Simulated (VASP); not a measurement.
# Co (P-3m1) in VASP: a series of runs

Runs on Co. Level: LDA. Tasks: single point.

Program: VASP 6.6.1. These are calculated values, not measurements. Logs are shortened: lines on timing, memory, paths and dates and some standing lists are left out, and cuts for length are marked.

## (1) The cell of the first run

It takes space group P-3m1 (No. 164, trigonal). Conventional cell: a = 2.487 Å, b = 2.487 Å, c = 4.063 Å, α = 90.00°, β = 90.00°, γ = 120.00°. Within 3.2 Å of Co (site symmetry 3m) lie 12 Co at 2.42 to 2.55 Å.

## (2) Single point, LDA, collinear spin, ferromagnetic start

Contents of INCAR:

```
  PREC = Accurate
  ENCUT = 520
  EDIFF = 1E-7
  ISMEAR = -1
  SIGMA = 0.08
  LREAL = F
  LASPH = T
  NELM = 150
  ALGO = Normal
  ISIF = 2
  LWAVE = F
  LCHARG = T
  ISPIN = 2
  MAGMOM = 2 2
  LORBIT = 11
  LMAXMIX = 4
  LELF = T
  LVHAR = T
  NBANDS = 20
```

Contents of KPOINTS:

```
regular mesh
0
Gamma
  12 12 12
```

Contents of POSCAR:

```
Co
1.0
    2.4873648738      0.0000000000      0.0000000000
   -1.2436824369      2.1541211692      0.0000000000
    0.0000000000      0.0000000000      4.0632895034
Co
2
Direct
    0.6666666667      0.3333333333      0.2598610000
    0.3333333333      0.6666666667      0.7401390000
```

Potentials or basis: VASP PAW LDA potentials, release 64 (Co).

On the command line:

```console
$ cat potpaw_LDA.64/Co/POTCAR > POTCAR
$ mpirun -np 1 vasp_std > vasp.out
```

OUTCAR:

```text
PREC = Accurate
   ENCUT = 520
   EDIFF = 1E-7
   ISMEAR = -1
   LREAL = F
   LASPH = T
   NELM = 150
   ISIF = 2
   ISPIN = 2
   LORBIT = 11

 ion  position               nearest neighbor table
   1  0.667  0.333  0.260-   2 2.42   2 2.42   2 2.42   2 2.55   2 2.55   2 2.55
   2  0.333  0.667  0.740-   1 2.42   1 2.42   1 2.42   1 2.55   1 2.55   1 2.55

  LATTYP: Found a hexagonal cell.
 ALAT       =     2.4873648738
 C/A-ratio  =     1.6335719565

  Lattice vectors:

 A1 = (   2.4873648738,   0.0000000000,   0.0000000000)
 A2 = (  -1.2436824369,   2.1541211692,   0.0000000000)
 A3 = (   0.0000000000,   0.0000000000,   4.0632895034)

Analysis of symmetry for initial positions (statically):
=====================================================================
 Subroutine PRICEL returns:
 Original cell was already a primitive cell.

 Routine SETGRP: Setting up the symmetry group for a
 hexagonal supercell.

 Subroutine GETGRP returns: Found 12 space group operations
 (whereof 12 operations were pure point group operations)
 out of a pool of 24 trial point group operations.

The static configuration has the point symmetry D_3d.

Analysis of symmetry for dynamics (positions and initial velocities):
=====================================================================
 Subroutine PRICEL returns:
 Original cell was already a primitive cell.

 Routine SETGRP: Setting up the symmetry group for a
 hexagonal supercell.

 Subroutine GETGRP returns: Found 12 space group operations
 (whereof 12 operations were pure point group operations)
 out of a pool of 24 trial point group operations.

The dynamic configuration has the point symmetry D_3d.

Analysis of structural, dynamic, and magnetic symmetry:
=====================================================================
 Subroutine PRICEL returns:
 Original cell was already a primitive cell.

 Routine SETGRP: Setting up the symmetry group for a
 hexagonal supercell.

 Subroutine GETGRP returns: Found 12 space group operations
 (whereof 12 operations were pure point group operations)
 out of a pool of 24 trial point group operations.

The overall configuration has the point symmetry D_3d.

 Subroutine INISYM returns: Found 12 space group operations
 (whereof 12 operations are pure point group operations),
 and found     1 'primitive' translations

----------------------------------------------------------------------------------------

[... 113 lines left out ...]
  volume/ion in A,a.u.               =      10.89        73.46
  Fermi-wavevector in a.u.,A,eV,Ry     =   1.536514  2.903591 32.121660  2.360875
  Thomas-Fermi vector in A             =   2.643152
   LORBIT       =     11    0 simple, 1 ext, 2 COOP (PROOUT), +10 PAW based schemes
   GGA     = CA    functional components
   LHFCALC =     F    Hartree Fock is set to
   AEXX    =    0.0000 exact exchange contribution
   IVDW    =     0    specifies the selected vdW correction
   LEPSILON=     F    determine dielectric tensor
   LRPA    =     F    only Hartree local field effects (RPA)
 spin polarized calculation
  energy-cutoff  :      520.00
  volume of cell :       21.77
 maximum number of plane-waves:       602
   NGX =  9   NGY =  9   NGZ = 15

 number of electron      17.9999996 magnetization       3.0843076

 Free energy of the ion-electron system (eV)
  ---------------------------------------------------
  ext. energy  EPLUGINS =         0.00000000
  ---------------------------------------------------
  free energy    TOTEN  =       -16.12784694 eV

  energy without entropy =      -16.08386573  energy(sigma->0) =      -16.10585633

 E-fermi :   9.8608     XC(G=0): -13.7144

 val. band max:        9.8585961284   @ k =   0.3333   0.1667   0.5000
 cond. band min:       9.8614225073   @ k =   0.1667   0.0833   0.1667
 fundamental gap:      0.0028263789
 Fermi energy:         9.8607657280

 spin component 1

 k-point     1 :       0.0000    0.0000    0.0000
  band No.  band energies     occupation
      1       0.9719      1.00000
      2       4.7976      1.00000
      3       7.3550      1.00000
      4       7.4193      1.00000
      5       7.4193      1.00000
      6       7.7100      1.00000
[... 541 lines left out ...]
     19      36.3778      0.00000
     20      38.1554      0.00000

 [... further k-points ...]

 spin component 2

 k-point     1 :       0.0000    0.0000    0.0000
  band No.  band energies     occupation
      1       1.1480      1.00000
      2       5.6795      1.00000
      3       8.7460      1.00000
      4       8.8306      1.00000
      5       8.8306      1.00000
      6       9.1503      0.99986
[... 541 lines left out ...]
     19      36.7093      0.00000
     20      38.5089      0.00000

 [... further k-points ...]

------------------------ aborting loop because EDIFF is reached ----------------------------------------

  FORCE on cell =-STRESS in cart. coord.  units (eV):
  Direction    XX          YY          ZZ          XY          YZ          ZX
  --------------------------------------------------------------------------------------
  -------------------------------------------------------------------------------------
  Total       -2.4215690     -2.4215690     -2.7406215      0.0000000      0.0000000      0.0000000
  in kB     -178.2050627   -178.2050627   -201.6843734      0.0000000      0.0000000      0.0000000
  external PRESSURE =    -186.0314996 kB  Pullay stress =       0.0000000 kB

 VOLUME and BASIS-vectors are now :
 -----------------------------------------------------------------------------
  energy-cutoff  :      520.00
  volume of cell :       21.77
      direct lattice vectors                 reciprocal lattice vectors
     2.487364874  0.000000000  0.000000000     0.402031889  0.232113220  0.000000000
    -1.243682437  2.154121169  0.000000000     0.000000000  0.464226439  0.000000000
     0.000000000  0.000000000  4.063289503     0.000000000  0.000000000  0.246106018

 POSITION                                       TOTAL-FORCE (eV/Angst)
 -----------------------------------------------------------------------------------
      1.24368      0.71804      1.05589        -0.000000      0.000000     -0.415150
     -0.00000      1.43608      3.00740         0.000000      0.000000      0.415150
 -----------------------------------------------------------------------------------
    total drift:                                0.000000     -0.000000     -0.000000

  FREE ENERGIE OF THE ION-ELECTRON SYSTEM (eV)
  ---------------------------------------------------
  free  energy   TOTEN  =       -16.1278469372 eV

  energy  without entropy=      -16.0838657292  energy(sigma->0) =      -16.10585633

 total charge

# of ion       s       p       d       tot
------------------------------------------
    1        0.488   0.515   7.280   8.283
    2        0.488   0.515   7.280   8.283
--------------------------------------------------
tot          0.976   1.029  14.560  16.565

 magnetization (x)

# of ion       s       p       d       tot
------------------------------------------
    1       -0.013  -0.037   1.595   1.545
    2       -0.013  -0.037   1.595   1.545
--------------------------------------------------
tot         -0.025  -0.075   3.191   3.091
```

Run time: 3.5 min. Hardware: 1 thread of AMD EPYC (Zen 3), shared host; peak memory 0.18 GiB.

What came out:

```yaml
Free_energy: -16.1278 eV
Pressure: -18.6 GPa
Largest_force: 0.415 eV/Å
Net_moment: 3.08 μB per cell
Site_moments: Co +1.54 μB
Valence_electrons_inside_the_program's_atomic_spheres: Co 8.28
```

Forces on the atoms (eV/Å):
```
Co   0.000  0.000 -0.415
Co   0.000  0.000  0.415
```

Caveat: the cell stands under tension.

## (3) Single point, LDA, collinear spin, ferromagnetic start

Contents of INCAR:

```
SYSTEM = Co
PREC = Accurate
ENCUT = 520
EDIFF = 1E-7
ISMEAR = -1
SIGMA = 0.08
LREAL = .FALSE.
LASPH = .TRUE.
NELM = 150
ALGO = Normal
ISIF = 2
LWAVE = .FALSE.
LCHARG = .FALSE.
ISPIN = 2
MAGMOM = 1.6 1.6
LORBIT = 11
LMAXMIX = 4
NBANDS = 20
```

Contents of KPOINTS:

```
Automatic mesh
0
G
  12 12 12
  0 0 0
```

POSCAR is that of step 2.

Potentials or basis: VASP PAW LDA potentials, release 64 (Co).

On the command line:

```console
$ cat potpaw_LDA.64/Co/POTCAR > POTCAR
$ mpirun -np 1 vasp_std > vasp.out
```

Wall time 3.6 min (1 thread of AMD EPYC (Zen 3), shared host); peak memory 0.18 GiB.

It converged, with:

```yaml
Free_energy: -16.1278 eV
Pressure: -18.6 GPa
Largest_force: 0.415 eV/Å
Net_moment: 3.08 μB per cell
Site_moments: Co +1.54 μB
Valence_electrons_inside_the_program's_atomic_spheres: Co 8.28
```

Forces in eV/Å, atoms in the order of the input:
```
Co   0.000  0.000 -0.415
Co   0.000  0.000  0.415
```

Stress tensor (GPa, compression positive):
```
-17.81   0.00   0.00
  0.00 -17.81   0.00
  0.00   0.00 -20.16
```

Levels at points of the mesh, in eV from the Fermi level:
Spin up:
| k point | band 7 | band 8 | band 9 | band 10 | band 11 | band 12 | band 13 | band 14 | band 15 | band 16 |
| --- | --- | --- | --- | --- | --- | --- | --- | --- | --- | --- |
| (0.00, 0.00, 0.00) | -2.15 | -1.71 | -1.71 | -0.63 | -0.63 | -0.15 | 6.22 | 22.07 | 24.62 | 24.62 |
| (0.50, 0.00, 0.00) | -2.05 | -0.49 | -0.45 | -0.32 | 1.43 | 3.42 | 9.46 | 10.41 | 12.64 | 13.96 |
| (0.00, 0.00, 0.50) | -2.48 | -2.48 | -1.05 | -1.05 | -0.86 | -0.86 | 14.15 | 15.33 | 22.65 | 22.89 |
| (0.50, 0.00, 0.50) | -0.96 | -0.86 | -0.43 | -0.37 | 1.50 | 1.78 | 7.18 | 7.47 | 18.16 | 18.56 |
Spin down:
| k point | band 4 | band 5 | band 6 | band 7 | band 8 | band 9 | band 10 | band 11 |
| --- | --- | --- | --- | --- | --- | --- | --- | --- |
| (0.00, 0.00, 0.00) | -1.03 | -1.03 | -0.71 | -0.71 | -0.18 | -0.18 | 0.03 | 0.98 |
| (0.50, 0.00, 0.00) | -1.67 | -1.15 | -1.08 | -0.68 | 1.12 | 1.20 | 1.29 | 2.55 |
| (0.00, 0.00, 0.50) | -1.35 | -1.09 | -1.09 | -1.08 | -1.08 | 0.55 | 0.55 | 0.72 |
| (0.50, 0.00, 0.50) | -2.24 | -0.31 | 0.08 | 0.24 | 0.37 | 1.19 | 1.24 | 2.10 |

Caveat: the cell stands under tension.

## (4) Single point, LDA, collinear spin, ferromagnetic start

Contents of INCAR:

```
SYSTEM = Co
ALGO = Normal ; EDIFF = 1E-6
ENCUT = 520 ; GGA = CA
ISIF = 2 ; ISMEAR = -1
ISPIN = 2 ; LASPH = .True.
LCHARG = .True. ; LELF = .True.
LMAXMIX = 4 ; LORBIT = 11
LREAL = .False. ; LVHAR = .True.
LWAVE = .False. ; MAGMOM = 1.6 1.6
NBANDS = 20 ; NELM = 150
PREC = Accurate ; SIGMA = 0.08
```

Contents of KPOINTS:

```
k-points
0
Gamma
  12 12 12
  0 0 0
```

POSCAR is that of step 3.

On the command line:

```console
$ cat potpaw_LDA.64/Co/POTCAR > POTCAR
$ mpirun -np 1 vasp_std > vasp.out
```

Wall time 3.1 min (1 thread of AMD EPYC (Zen 3), shared host); peak memory 0.18 GiB.

It converged, with:

| Item | Value |
| --- | --- |
| Free energy | -16.1278 eV |
| Pressure | -18.6 GPa |
| Largest force | 0.415 eV/Å |
| Net moment | 3.08 μB per cell |
| Site moments | Co +1.54 μB |
| Valence electrons inside the program's atomic spheres | Co 8.28 |

Forces on the atoms (eV/Å):
```
Co   0.000  0.000 -0.415
Co   0.000  0.000  0.415
```

Stress tensor (GPa, compression positive):
```
-17.85   0.00   0.00
  0.00 -17.85   0.00
  0.00   0.00 -20.19
```

Levels at points of the mesh, in eV from the Fermi level:
Spin up:
```tsv
k point	band 9	band 10	band 11	band 12	band 13	band 14
(0.00, 0.00, 0.00)	-1.71	-0.63	-0.63	-0.15	6.22	22.07
(0.50, 0.00, 0.00)	-0.45	-0.32	1.43	3.42	9.46	10.41
(0.00, 0.00, 0.50)	-1.05	-1.05	-0.86	-0.86	14.15	15.33
(0.50, 0.00, 0.50)	-0.43	-0.37	1.50	1.78	7.18	7.47
```
Spin down:
| k point | band 5 | band 6 | band 7 | band 8 | band 9 | band 10 |
| --- | --- | --- | --- | --- | --- | --- |
| (0.00, 0.00, 0.00) | -1.03 | -0.71 | -0.71 | -0.18 | -0.18 | 0.03 |
| (0.50, 0.00, 0.00) | -1.15 | -1.08 | -0.68 | 1.12 | 1.20 | 1.29 |
| (0.00, 0.00, 0.50) | -1.09 | -1.09 | -1.08 | -1.08 | 0.55 | 0.55 |
| (0.50, 0.00, 0.50) | -0.31 | 0.08 | 0.24 | 0.37 | 1.19 | 1.24 |

Caveat: the cell stands under tension.
